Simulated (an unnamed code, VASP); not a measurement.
## Si: VASP beside the unnamed code

File INCAR:

```
ALGO = Normal ; DIPOL = 0.5 0.5 0.500
EDIFF = 1E-7 ; ENCUT = 520
IDIPOL = 3 ; ISIF = 2
ISMEAR = 0 ; LASPH = True
LCHARG = False ; LDIPOL = True
LREAL = False ; LWAVE = False
NBANDS = 11 ; NELM = 80
PREC = Accurate ; SIGMA = 0.1
```

KPOINTS

```
k-points
0
Gamma
  15 15 1
```

The input POSCAR:

```
Si
1.0
    4.0150000000      0.0000000000      0.0000000000
   -2.0075000000      3.4770919962      0.0000000000
    0.0000000000      0.0000000000     28.0000000000
Si
2
Direct
    0.3333333333      0.6666666667      0.5051071429
    0.6666666667      0.3333333333      0.4948928571
```

Input for the unnamed code:

```yaml
crystal:
  lattice:
    - [4.015, 0.0, 0.0]
    - [-2.0075, 3.4770919962, 0.0]
    - [0.0, 0.0, 28.0]
  atoms:
    - { symbol: Si, position: [0.3333333333, 0.6666666667, 0.5051071429] }
    - { symbol: Si, position: [0.6666666667, 0.3333333333, 0.4948928571] }
  periodic: [true, true, false]
basis:
  ecutwfc: 420
kpoints:
  mp_grid: { grid: [15, 15, 1] }
hamiltonian:
  xc: lda
  pseudopotentials: { kind: paw, paw: { folder: soft_1 } }
scf:
  occupations: { method: gaussian, width: 0.1 }
output:
  forces: true
  stress: true
  eigenvalues: true
```

Alike in both runs: task single point; functional LDA; k mesh 15 × 15 × 1; occupations gaussian, width 0.1 eV; no spin polarisation.

|  | VASP | unnamed code |
| --- | --- | --- |
| version | VASP 6.6.1 | unnamed code |
| potentials or method | VASP PAW LDA potentials, release 64 (Si), cutoff 520 eV | scalar-relativistic, plane waves, PAW |
| valence electrons in the cell | 8 | 8 |

VASP gave:

```
gap on the k mesh at the Fermi level (eV) : none
rms of the force components (eV/Å)        : 0.009
```

**Question.** Which values does the unnamed code return?

**Answer.** gap on the k mesh at the Fermi level (eV): none; rms of the force components (eV/Å): 0.010.

LDA's correlation is that of Perdew and Zunger in VASP and of Perdew and Wang (1992) in the unnamed code. Atom by atom the forces differ by 0.000 eV/Å (rms over components). A gap of «none» marks a metal or a gap that the smearing closes.

Run times:

- unnamed code: 5.7 s of wall time on 1 thread of an Arm Neoverse V1, started by `dft run input.yaml --threads 1 --pin off --max-ram 3072MiB --backend cpu --events-out ev --progress --plain --runs-dir out`.

Each run was timed once on a host shared with other jobs, which can slow it. A time includes anything else that the run computed. The unnamed code was a development build.
